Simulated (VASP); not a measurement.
The system is GePd.

```
CELL_PARAMETERS angstrom
3.17167 0.00000 0.00000
0.00000 3.17167 0.00000
0.00000 0.00000 3.17167
ATOMIC_POSITIONS crystal
Ge 0.00000 0.00000 0.00000
Pd 0.50000 0.50000 0.50000
```

Base run:

- Program: VASP 6.6.1
- Functional: BLYP
- Potentials or basis: VASP PAW PBE potentials, release 64 (Ge_d, Pd)
- Cutoff: 500 eV
- k mesh: 8 × 8 × 8
- Occupations: fermi-dirac, width 0.05 eV
- Spin: no spin polarisation

Its results: band gap on the k mesh zero (bands 12 and 13 overlap by 4.25 eV); pressure 9.6 GPa.

Problem. The run is repeated on the same cell with these changes: functional from BLYP to RPBE. What comes out?

Solution. Band gap on the k mesh zero (bands 12 and 13 overlap by 3.94 eV); pressure 3.5 GPa.

Caveats: the cell stands under pressure; the PAW data sets were made with another functional, which shifts forces and pressure a little.

Wall time of the runs with 2 atoms in the input: RPBE single point, 11 s; BLYP single point, 22 s. They ran on one MPI rank of Intel Xeon 8481C. Launch command: `mpirun -np 1 vasp_std > vasp.out`. Each time covers all that its run computed. The hosts were shared with other jobs.
